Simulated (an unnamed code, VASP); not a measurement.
## LiF in VASP and in the unnamed code

```
Li F
1.0
     0.00000    1.99487    1.99487
     1.99487    0.00000    1.99487
     1.99487    1.99487    0.00000
Li F
1 1
Direct
  0.00000 0.00000 0.00000
  0.50000 0.50000 0.50000
```

Alike in both runs: task single point; functional HSE06; k mesh 8 × 8 × 8; no spin polarisation.

|  | VASP | unnamed code |
| --- | --- | --- |
| version | VASP 6.6.1 | unnamed code |
| potentials or method | VASP PAW PBE potentials, release 64 (Li_sv, F) | plane waves, PAW |
| plane-wave cutoff (eV) | 520 | 420 |
| occupations | gaussian, width 0.01 eV | fixed |
| valence electrons in the cell | 10 | 10 |

|  | VASP | unnamed code | unnamed code less VASP |
| --- | --- | --- | --- |
| gap on the k mesh at the Fermi level (eV) | 11.67 | 11.67 | +0.008 |

The unnamed code's warnings: stress exchange threshold loose, stress scf threshold loose.

Noted on VASP's run: the cutoff is under 1.25 times that of the potentials, so the pressure is a little rough.

Run times:

- unnamed code: 22 s of wall time on 2 threads (processor not recorded), started by `dft run input.yaml --threads 2 --pin off --max-ram 2211MiB --backend cpu --events-out ev --progress --plain --runs-dir out`.

Each run was timed once on a host shared with other jobs, which can slow it. A run may also have computed things that aren't shown. The unnamed code was a development build.
